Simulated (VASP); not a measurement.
# SiF2 (P-6m2) in VASP: notebook

Runs on SiF2. Level: PBE. Tasks: single point, relaxation of cell and atoms.

Everything below comes from runs of VASP 6.6.1. Logs are shortened: lines on timing, memory, paths and dates and some standing lists are left out, and cuts for length are marked.

## (1) The cell of the first run

Symmetry: P-6m2, No. 187, hexagonal system. Conventional cell: a = 3.739 Å, b = 3.739 Å, c = 6.826 Å, α = 90.00°, β = 90.00°, γ = 120.00°. Si (site symmetry 3m) has 4 F at 1.92 to 2.19 Å within 2.5 Å. F (site symmetry -6m2) has 6 Si at 2.62 Å and 6 F at 2.86 Å within 3.5 Å. F (site symmetry 3m) has 3 Si at 2.19 Å and 6 F at 2.65 to 2.86 Å within 2.9 Å. F (site symmetry -6m2) has 2 Si at 1.92 Å within 2.5 Å.

The cell was generated, and may not be a known phase.

## (2) Single point, PBE

The input, INCAR:

```
PREC = Accurate
ENCUT = 600
EDIFF = 1E-6
ISMEAR = 0
SIGMA = 0.2
LREAL = F
LASPH = T
NELM = 120
ALGO = Normal
ISIF = 2
LWAVE = F
LCHARG = F
GGA = PE
NBANDS = 27
GGA_COMPAT = F
```

The input, KPOINTS:

```
regular mesh
0
Gamma
  5 5 2
```

The input, POSCAR:

```
SiF2
1.0
    3.7387961424     -0.0000000031      0.0000000000
   -1.8693980685      3.2378924404      0.0000000000
    0.0000000000      0.0000000000      6.8257034398
Si F
2 4
Direct
    0.0000000000      0.0000000000      0.7814364691
    0.0000000000      0.0000000000      0.2185635309
    0.6666666667      0.3333333333      0.0000000000
    0.3333333333      0.6666666667      0.2754791768
    0.3333333333      0.6666666667      0.7245208232
    0.0000000000      0.0000000000      0.5000000000
```

Potentials or basis: VASP PAW PBE potentials, release 64 (Si, F).

Run with:

```
cat potpaw_PBE.64/Si/POTCAR potpaw_PBE.64/F/POTCAR > POTCAR
mpirun -np 1 vasp_std > vasp.out
```

OUTCAR:

```text
PREC = Accurate
   ENCUT = 600
   EDIFF = 1E-6
   ISMEAR = 0
   LREAL = F
   LASPH = T
   NELM = 120
   ISIF = 2
   GGA = PE

 ion  position               nearest neighbor table
   1  0.000  0.000  0.781-   6 1.92   5 2.19   5 2.19   5 2.19   2 2.98
   2  0.000  0.000  0.219-   6 1.92   4 2.19   4 2.19   4 2.19   1 2.98
   3  0.667  0.333  0.000-
   4  0.333  0.667  0.275-   2 2.19   2 2.19   2 2.19
   5  0.333  0.667  0.725-   1 2.19   1 2.19   1 2.19
   6  0.000  0.000  0.500-   1 1.92   2 1.92

  LATTYP: Found a hexagonal cell.
 ALAT       =     3.7387961424
 C/A-ratio  =     1.8256420462

  Lattice vectors:

 A1 = (   3.7387961424,  -0.0000000031,   0.0000000000)
 A2 = (  -1.8693980685,   3.2378924404,   0.0000000000)
 A3 = (   0.0000000000,   0.0000000000,   6.8257034398)

Analysis of symmetry for initial positions (statically):
=====================================================================
 Subroutine PRICEL returns:
 Original cell was already a primitive cell.

 Routine SETGRP: Setting up the symmetry group for a
 hexagonal supercell.

 Subroutine GETGRP returns: Found 12 space group operations
 (whereof 12 operations were pure point group operations)
 out of a pool of 24 trial point group operations.

The static configuration has the point symmetry D_3h.

Analysis of symmetry for dynamics (positions and initial velocities):
=====================================================================
 Subroutine PRICEL returns:
 Original cell was already a primitive cell.

 Routine SETGRP: Setting up the symmetry group for a
 hexagonal supercell.

 Subroutine GETGRP returns: Found 12 space group operations
 (whereof 12 operations were pure point group operations)
 out of a pool of 24 trial point group operations.

The dynamic configuration has the point symmetry D_3h.

 Subroutine INISYM returns: Found 12 space group operations
 (whereof 12 operations are pure point group operations),
 and found     1 'primitive' translations

----------------------------------------------------------------------------------------

                                     Primitive cell

  volume of cell :      82.6307

  direct lattice vectors                    reciprocal lattice vectors
     3.738796142 -0.000000003  0.000000000     0.267465773  0.154421436  0.000000000
    -1.869398069  3.237892440  0.000000000     0.000000000  0.308842872  0.000000000
     0.000000000  0.000000000  6.825703440     0.000000000  0.000000000  0.146505047

  length of vectors
     3.738796142  3.738796142  6.825703440     0.308842872  0.308842872  0.146505047

  position of ions in fractional coordinates (direct lattice)
     0.000000000  0.000000000  0.781436469
     0.000000000  0.000000000  0.218563531
     0.666666667  0.333333333  0.000000000
     0.333333333  0.666666667  0.275479177
     0.333333333  0.666666667  0.724520823
     0.000000000  0.000000000  0.500000000

  ion indices of the primitive-cell ions
   primitive index   ion index
                 1           1
                 2           2
                 3           3
                 4           4
                 5           5
                 6           6

----------------------------------------------------------------------------------------

 KPOINTS: regular mesh

Automatic generation of k-mesh.
 Grid dimensions read from file:
 generate k-points for:    5    5    2

 Generating k-lattice:

  Cartesian coordinates                     Fractional coordinates (reciprocal lattice)
     0.053493155  0.030884287  0.000000000     0.200000000  0.000000000  0.000000000
     0.000000000  0.061768574  0.000000000     0.000000000  0.200000000  0.000000000
     0.000000000  0.000000000  0.073252523     0.000000000  0.000000000  0.500000000

  Length of vectors
     0.061768574  0.061768574  0.073252523

  Shift w.r.t. Gamma in fractional coordinates (k-lattice)
     0.000000000  0.000000000  0.000000000

 Subroutine IBZKPT returns following result:
 ===========================================

 Found     10 irreducible k-points:

 Following reciprocal coordinates:
            Coordinates               Weight
  0.000000  0.000000  0.000000      1.000000
  0.200000  0.000000  0.000000      6.000000
  0.400000  0.000000  0.000000      6.000000
  0.200000  0.200000  0.000000      6.000000
  0.400000  0.200000  0.000000      6.000000
  0.000000  0.000000  0.500000      1.000000
  0.200000  0.000000  0.500000      6.000000
  0.400000  0.000000  0.500000      6.000000
  0.200000  0.200000  0.500000      6.000000
  0.400000  0.200000  0.500000      6.000000
   k-points           NKPTS =     10   k-points in BZ     NKDIM =     10   number of bands    NBANDS=     27
   number of dos      NEDOS =    301   number of ions     NIONS =      6
   total plane-waves  NPLWV =  50400
   dimension x,y,z NGX =    30 NGY =   30 NGZ =   56
   dimension x,y,z NGXF=    60 NGYF=   60 NGZF=  112
   ions per type =               2   4
   NGX,Y,Z   is equivalent  to a cutoff of  13.34, 13.34, 13.64 a.u.
   NGXF,Y,Z  is equivalent  to a cutoff of  26.68, 26.68, 27.28 a.u.
 SYSTEM =  unknown system
   PREC   = accura    normal or accurate (medium, high low for compatibility)
   ISTART =      0    job   : 0-new  1-cont  2-samecut
   ICHARG =      2    charge: 1-file 2-atom 10-const
   ISPIN  =      1    spin polarized calculation?
   LNONCOLLINEAR =      F non collinear calculations
   LSORBIT =      F    spin-orbit coupling
   LASPH  =      T    aspherical Exc in radial PAW
   ENCUT  =  600.0 eV  44.10 Ry    6.64 a.u.   7.47  7.47 13.63*2*pi/ulx,y,z
   NELM   =    120;   NELMIN=  2; NELMDL= -5     # of ELM steps
   EDIFF  = 0.1E-05   stopping-criterion for ELM
   LREAL  =      F    real-space projection
   EDIFFG = 0.1E-04   stopping-criterion for IOM
   NSW    =      0    number of steps for IOM
   IBRION =     -1    ionic relax: 0-MD 1-quasi-New 2-CG
   NFREE  =      0    steps in history (QN), initial steepest desc. (CG)
   ISIF   =      2    stress and relaxation
   ISYM   =      2    0-nonsym 1-usesym 2-fastsym
   POTIM  = 0.5000    time-step for ionic-motion
   TEBEG  =    0.0;   TEEND  =   0.0 temperature during run
   PSTRESS=    0.0 pullay stress
   NELECT =      36.0000    total number of electrons
   NUPDOWN=      -1.0000    fix difference up-down
   EMIN   =  10.00;   EMAX   =-10.00  energy-range for DOS
   EFERMI =   0.00;   METHOD = LEGACY
   ISMEAR =     0;   SIGMA  =   0.20  broadening in eV -4-tet -1-fermi 0-gaus
   EFERMI_NEDOS =   21; number of points for ismear=-14 and -15
   IALGO  =     38    algorithm
   IMIX   =      4    mixing-type and parameters
     AMIX     =   0.40;   BMIX     =  1.00
     AMIX_MAG =   1.60;   BMIX_MAG =  1.00
  volume/ion in A,a.u.               =      13.77        92.94
  Fermi-wavevector in a.u.,A,eV,Ry     =   1.241067  2.345276 20.956327  1.540247
  Thomas-Fermi vector in A             =   2.375480
   LORBIT       =      0    0 simple, 1 ext, 2 COOP (PROOUT), +10 PAW based schemes
   GGA     = PE    functional components
   LHFCALC =     F    Hartree Fock is set to
   AEXX    =    0.0000 exact exchange contribution
   IVDW    =     0    specifies the selected vdW correction
   LEPSILON=     F    determine dielectric tensor
   LRPA    =     F    only Hartree local field effects (RPA)
 non-spin polarized calculation
 Gauss-broadening in eV      SIGMA  =   0.20
  energy-cutoff  :      600.00
  volume of cell :       82.63
 maximum number of plane-waves:      2791
 NGX is ok and might be reduce to    30
   NGX = 15   NGY = 15   NGZ = 27

 number of electron      36.0000003 magnetization

 Free energy of the ion-electron system (eV)
  ---------------------------------------------------
  ext. energy  EPLUGINS =         0.00000000
  ---------------------------------------------------
  free energy    TOTEN  =       -27.88120734 eV

  energy without entropy =      -27.88120734  energy(sigma->0) =      -27.88120734

 E-fermi :   3.6486     XC(G=0):  -9.3596

 val. band max:        2.6878255349   @ k =   0.4000   0.2000   0.0000
 cond. band min:       4.6013757802   @ k =   0.0000   0.0000   0.0000
 fundamental gap:      1.9135502453
 Fermi energy:         3.6486341376

 k-point     1 :       0.0000    0.0000    0.0000
  band No.  band energies     occupation
      1     -21.8948      2.00000
      2     -20.6268      2.00000
      3     -20.5218      2.00000
      4     -18.8504      2.00000
      5      -6.2295      2.00000
      6      -3.1708      2.00000
[... 19 lines left out ...]
     26      14.2198      0.00000
     27      14.2199      0.00000

 k-point     2 :       0.2000    0.0000    0.0000
  band No.  band energies     occupation
      1     -21.8413      2.00000
      2     -20.5957      2.00000
      3     -20.5372      2.00000
      4     -18.8434      2.00000
      5      -6.4667      2.00000
      6      -4.2149      2.00000
[... 19 lines left out ...]
     26      13.0264      0.00000
     27      14.4831      0.00000

 k-point     3 :       0.4000    0.0000    0.0000
  band No.  band energies     occupation
      1     -21.7491      2.00000
      2     -20.5680      2.00000
      3     -20.5446      2.00000
      4     -18.8309      2.00000
      5      -6.8113      2.00000
      6      -5.0261      2.00000
[... 19 lines left out ...]
     26      13.7438      0.00000
     27      14.1904      0.00000

 k-point     4 :       0.2000    0.2000    0.0000
  band No.  band energies     occupation
      1     -21.7676      2.00000
      2     -20.5613      2.00000
      3     -20.5544      2.00000
      4     -18.8332      2.00000
      5      -6.7306      2.00000
      6      -4.8258      2.00000
[... 19 lines left out ...]
     26      13.2622      0.00000
     27      14.5412      0.00000

 k-point     5 :       0.4000    0.2000    0.0000
  band No.  band energies     occupation
      1     -21.7194      2.00000
      2     -20.5788      2.00000
      3     -20.5287      2.00000
      4     -18.8262      2.00000
      5      -6.8664      2.00000
      6      -5.1269      2.00000
[... 19 lines left out ...]
     26      13.4075      0.00000
     27      14.2661      0.00000

 k-point     6 :       0.0000    0.0000    0.5000
  band No.  band energies     occupation
      1     -21.8905      2.00000
      2     -20.6729      2.00000
      3     -20.4805      2.00000
      4     -18.8499      2.00000
      5      -6.2375      2.00000
      6      -3.1500      2.00000
[... 19 lines left out ...]
     26      13.8718      0.00000
     27      13.8718      0.00000

 k-point     7 :       0.2000    0.0000    0.5000
  band No.  band energies     occupation
      1     -21.8386      2.00000
      2     -20.6305      2.00000
      3     -20.5058      2.00000
      4     -18.8427      2.00000
      5      -6.5031      2.00000
      6      -4.0251      2.00000
[... 19 lines left out ...]
     26      12.6430      0.00000
     27      14.1322      0.00000

 k-point     8 :       0.4000    0.0000    0.5000
  band No.  band energies     occupation
      1     -21.7485      2.00000
      2     -20.5608      2.00000
      3     -20.5526      2.00000
      4     -18.8308      2.00000
      5      -6.9141      2.00000
      6      -4.6650      2.00000
[... 19 lines left out ...]
     26      12.1372      0.00000
     27      14.6087      0.00000

 k-point     9 :       0.2000    0.2000    0.5000
  band No.  band energies     occupation
      1     -21.7666      2.00000
      2     -20.5745      2.00000
      3     -20.5428      2.00000
      4     -18.8328      2.00000
      5      -6.8298      2.00000
      6      -4.4420      2.00000
[... 19 lines left out ...]
     26      12.4180      0.00000
     27      13.8969      0.00000

 k-point    10 :       0.4000    0.2000    0.5000
  band No.  band energies     occupation
      1     -21.7193      2.00000
      2     -20.5683      2.00000
      3     -20.5395      2.00000
      4     -18.8262      2.00000
      5      -7.0193      2.00000
      6      -4.5927      2.00000
[... 19 lines left out ...]
     26      12.1036      0.00000
     27      13.5047      0.00000

------------------------ aborting loop because EDIFF is reached ----------------------------------------

  FORCE on cell =-STRESS in cart. coord.  units (eV):
  Direction    XX          YY          ZZ          XY          YZ          ZX
  --------------------------------------------------------------------------------------
  -------------------------------------------------------------------------------------
  Total        0.0788633      0.0788633     -0.1391034      0.0000000     -0.0000000      0.0000000
  in kB        1.5291286      1.5291286     -2.6971609      0.0000000     -0.0000000      0.0000000
  external PRESSURE =       0.1203654 kB  Pullay stress =       0.0000000 kB

 VOLUME and BASIS-vectors are now :
 -----------------------------------------------------------------------------
  energy-cutoff  :      600.00
  volume of cell :       82.63
      direct lattice vectors                 reciprocal lattice vectors
     3.738796142 -0.000000003  0.000000000     0.267465773  0.154421436  0.000000000
    -1.869398069  3.237892440  0.000000000     0.000000000  0.308842872  0.000000000
     0.000000000  0.000000000  6.825703440     0.000000000  0.000000000  0.146505047

 POSITION                                       TOTAL-FORCE (eV/Angst)
 -----------------------------------------------------------------------------------
      0.00000      0.00000      5.33385         0.000000     -0.000000      0.000848
      0.00000      0.00000      1.49185         0.000000     -0.000000     -0.000848
      1.86940      1.07930      0.00000        -0.000000      0.000000      0.000000
      0.00000      2.15859      1.88034        -0.000000      0.000000     -0.013966
      0.00000      2.15859      4.94536        -0.000000     -0.000000      0.013966
      0.00000      0.00000      3.41285         0.000000     -0.000000      0.000000
 -----------------------------------------------------------------------------------
    total drift:                                0.000001     -0.000000     -0.000000

  FREE ENERGIE OF THE ION-ELECTRON SYSTEM (eV)
  ---------------------------------------------------
  free  energy   TOTEN  =       -27.8812073420 eV

  energy  without entropy=      -27.8812073420  energy(sigma->0) =      -27.88120734
```

Wall time 35 s (1 thread of Intel Xeon 8481C, shared host); peak memory 0.21 GiB.

What came out:

- Free energy: -27.8812 eV
- Pressure: 0.0 GPa
- Largest force: 0.014 eV/Å
- Band gap on the k mesh: 1.91 eV (least direct gap 2.20 eV)

Forces in eV/Å, atoms in the order of the input:
```
Si   0.000  0.000  0.001
Si   0.000  0.000 -0.001
F    0.000  0.000  0.000
F    0.000  0.000 -0.014
F    0.000  0.000  0.014
F    0.000  0.000  0.000
```

Levels at points of the mesh, in eV from the valence-band top:
```tsv
k point	band 16	band 17	band 18	band 19	band 20	band 21
(0.00, 0.00, 0.00)	-3.08	-3.08	-0.28	1.91	4.67	4.67
(0.00, 0.00, 0.50)	-3.10	-2.53	-1.49	3.61	4.47	4.47
```

Caveat: the k points lie up to 0.46 Å⁻¹ apart. A k mesh can miss the band edges.

## (3) Relaxation of cell and atoms, PBE

The input, INCAR:

```
SYSTEM = SiF2
PREC = Accurate
ENCUT = 600
EDIFF = 1E-7
ISMEAR = 0
SIGMA = 0.2
LREAL = .False.
LASPH = .True.
NELM = 120
ALGO = Normal
ISIF = 3
LWAVE = .False.
LCHARG = .False.
GGA = PE
IBRION = 2
NSW = 36
EDIFFG = -0.08
GGA_COMPAT = .False.
NELMIN = 4
```

The input, KPOINTS:

```
Automatic mesh
0
Gamma
  7 7 4
  0 0 0
```

The input, POSCAR:

```
SiF2
1.0
    3.0648544200      0.0000000000      0.0000000000
   -1.5324272100      2.6542417900      0.0000000000
    0.0000000000      0.0000000000      4.8493861800
Si F
1 2
Direct
    0.0000000000      0.0000000000      0.0000000000
    0.0000000000      0.0000000000      0.5000000000
    0.3333333300      0.6666666700      0.5000000000
```

Potentials or basis: VASP PAW PBE potentials, release 64 (Si, F).

Run with:

```
cat potpaw_PBE.64/Si/POTCAR potpaw_PBE.64/F/POTCAR > POTCAR
mpirun -np 1 vasp_std > vasp.out
```

Run time: 86 s. Hardware: 1 thread of Intel Xeon 8481C, shared host; peak memory 0.16 GiB.

The run converged. Its results:

| Property | Result |
| --- | --- |
| Free energy | -11.2411 eV |
| Relaxed volume | 16.16 Å³/atom |
| Relaxed cell | a = 3.946 Å, b = 3.946 Å, c = 3.594 Å, α = 90.00°, β = 90.00°, γ = 120.00° |
| Space group after relaxing (to 0.1 Å) | P-6m2 (No. 187) |
| Energy gained by relaxing | 1398.3 meV/atom |
| Ionic steps | 11 |
| Pressure after relaxing | -0.4 GPa |
| Band gap on the k mesh | 0.71 eV (least direct gap 0.87 eV) |

Stress tensor (GPa, compression positive):
```
-0.37  0.00  0.00
 0.00 -0.37  0.00
 0.00  0.00 -0.54
```

Step by step:
```csv
step,energy change (eV),largest force (eV/Å),pressure (GPa),volume (Å³)
1,0.0000,0.0000,20.56,39.45
2,-1.6937,0.0000,-2.78,49.32
3,-2.2408,0.0000,-8.95,55.59
4,-2.3257,0.0000,-24.78,68.22
5,-2.4779,0.0000,-12.53,58.96
6,-3.7823,0.0000,-13.38,56.51
7,-3.8005,0.0000,-13.82,56.85
8,-4.1605,0.0000,0.43,48.47
9,-4.1617,0.0000,-0.39,48.87
10,-4.1941,0.0000,-0.42,48.41
11,-4.1949,0.0000,-0.42,48.48
```

Final structure:
```
CELL_PARAMETERS angstrom
3.94644 0.00000 0.00000
-1.97322 3.41772 0.00000
0.00000 0.00000 3.59405
ATOMIC_POSITIONS crystal
Si 0.00000 0.00000 0.00000
F 0.00000 0.00000 0.50000
F 0.33333 0.66667 0.50000
```

Levels at points of the mesh, in eV from the valence-band top:
```csv
k point,band 7,band 8,band 9,band 10,band 11,band 12
"(0.00, 0.00, 0.00)",-1.62,-1.19,-1.19,4.39,4.39,8.30
"(0.00, 0.00, 0.50)",-1.10,-1.10,0.00,3.11,3.11,5.38
```

Caveat: the volume moved by over 15 % at a fixed basis, so the end points are rough. A k mesh can miss the band edges.
